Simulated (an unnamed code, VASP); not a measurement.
HgH2: VASP beside the unnamed code

The input INCAR:

```
SYSTEM = HgH2
PREC = Accurate
ENCUT = 600
EDIFF = 1E-6
ISMEAR = 0
SIGMA = 0.1
LREAL = .FALSE.
LASPH = .TRUE.
NELM = 60
ALGO = Normal
ISIF = 3
LWAVE = .FALSE.
LCHARG = .FALSE.
GGA = PE
IBRION = 2
NSW = 100
EDIFFG = -0.01
```

The input KPOINTS:

```
Automatic mesh
0
G
  10 10 10
  0 0 0
```

The input POSCAR:

```
HgH2
1.0
    4.3377668766      0.0000000000      0.0000000000
    0.0000000000      4.3377668766      0.0000000000
    0.0000000000      0.0000000000      4.3377668766
Hg H
2 4
Direct
    0.0000000000      0.0000000000      0.0000000000
    0.5000000000      0.5000000000      0.5000000000
    0.2500000000      0.2500000000      0.2500000000
    0.2500000000      0.7500000000      0.7500000000
    0.7500000000      0.7500000000      0.2500000000
    0.7500000000      0.2500000000      0.7500000000
```

Input for the unnamed code:

```yaml
crystal:
  lattice:
    - [4.3377668766, 0.0, 0.0]
    - [0.0, 4.3377668766, 0.0]
    - [0.0, 0.0, 4.3377668766]
  atoms:
    - { symbol: Hg, position: [0.0, 0.0, 0.0] }
    - { symbol: Hg, position: [0.5, 0.5, 0.5] }
    - { symbol: H, position: [0.25, 0.25, 0.25] }
    - { symbol: H, position: [0.25, 0.75, 0.75] }
    - { symbol: H, position: [0.75, 0.75, 0.25] }
    - { symbol: H, position: [0.75, 0.25, 0.75] }
basis:
  ecutwfc: 420
kpoints:
  mp_grid: { grid: [10, 10, 10] }
hamiltonian:
  xc: pbe
scf:
  occupations: { method: gaussian, width: 0.1 }
output:
  forces: true
  stress: true
  eigenvalues: true
relax:
  adjacent_minimum: "off"
  f_tol: 0.01
  max_steps: 80
  cell: { stress_tol: 0.05 }
```

Alike in both runs: task relaxation of cell and atoms; functional PBE; k mesh 10 × 10 × 10; occupations gaussian, width 0.1 eV; no spin polarisation.

|  | VASP | unnamed code |
| --- | --- | --- |
| version | VASP 6.6.1 | unnamed code |
| potentials or method | VASP PAW PBE potentials, release 64 (Hg, H) | scalar-relativistic, plane waves, PAW |
| plane-wave cutoff (eV) | 600 | 420 |
| valence electrons in the cell | 28 | 44 |

The unnamed code gave:

| Quantity | Value |
| --- | --- |
| gap on the k mesh at the Fermi level, each at its own relaxed structure (eV) | none |
| relaxed volume (Å³/atom) | 13.60 |
| relaxed length of the cell vector where the two differ most in proportion (Å) | 4.338 |

Task: What did VASP give for the same quantities?

Result: gap on the k mesh at the Fermi level, each at its own relaxed structure (eV): none; relaxed volume (Å³/atom): 13.69; relaxed length of the cell vector where the two differ most in proportion (Å): 4.347.

A gap of «none» marks a metal or a gap that the smearing closes. VASP's potentials hold 28 valence electrons a cell and the unnamed code's 44, so a difference there can come from the potentials and not from the codes.

Spin-orbit coupling is off throughout.

Time and hardware:

- unnamed code: 10 s of wall time on 1 thread of an Intel Xeon Platinum 8488C (Sapphire Rapids), started by `dft run input.yaml --threads 1 --pin off --max-ram 2560MiB --backend cpu --events-out ev --progress --plain --runs-dir out`.

Each time is that of a single run on a host shared with other jobs, which can slow it. The unnamed code's time covers its whole relaxation, of 2 steps. The unnamed code was a development build. These times show the scale of the cost.
